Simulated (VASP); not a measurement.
**ZnSe: single point with r2SCAN**

Crystal: ZnSe.

```
Zn Se
1.0
     0.00000    2.83293    2.81877
     2.83293    0.00000    2.81877
     2.83293    2.83293    0.00000
Zn Se
1 1
Direct
  0.00000 0.00000 0.00000
  0.75000 0.75000 0.75000
```

This cell differs from its parent crystal: z stretched by -0.5 %, x and y held.

```json
{"Program": "VASP 6.6.1", "Task": "single point", "Functional": "r2SCAN", "Potentials or basis": "VASP PAW PBE potentials, release 64 (Zn, Se)", "Cutoff": "550 eV", "k mesh": "8 × 8 × 8", "Occupations": "gaussian, width 0.01 eV", "Spin": "no spin polarisation", "Dipole correction": "no", "Further INCAR settings": "ALGO = Normal; EDIFF = 1e-06; NBANDS = 16"}
```

```json
{"Pressure": "0.4 GPa", "Band gap on the k mesh": "1.88 eV"}
```

Stress tensor (GPa, compression positive):
```
0.35 0.00 0.00
0.00 0.35 0.00
0.00 0.00 0.54
```

Levels at points of the mesh, in eV from the valence-band top:
```
           k point  band 7  band 8  band 9  band 10  band 11  band 12
(0.00, 0.00, 0.00)   -0.02   -0.02    0.00     1.88     6.30     6.30
(0.50, 0.00, 0.00)   -5.35   -0.92   -0.89     3.05     6.83     6.87
(0.50, 0.50, 0.00)   -4.81   -2.28   -2.28     3.29     3.83    11.58
(0.50, 0.00, 0.50)   -4.84   -2.26   -2.25     3.32     3.88    11.53
```

Run time: 2.8 min on 1 thread of Intel Xeon 8481C, with other jobs on the host, peak memory 0.21 GiB.

Caveat: the cell differs from its parent crystal (z stretched by -0.5 %, x and y held); the PAW data sets were made with another functional, which shifts forces and pressure a little.
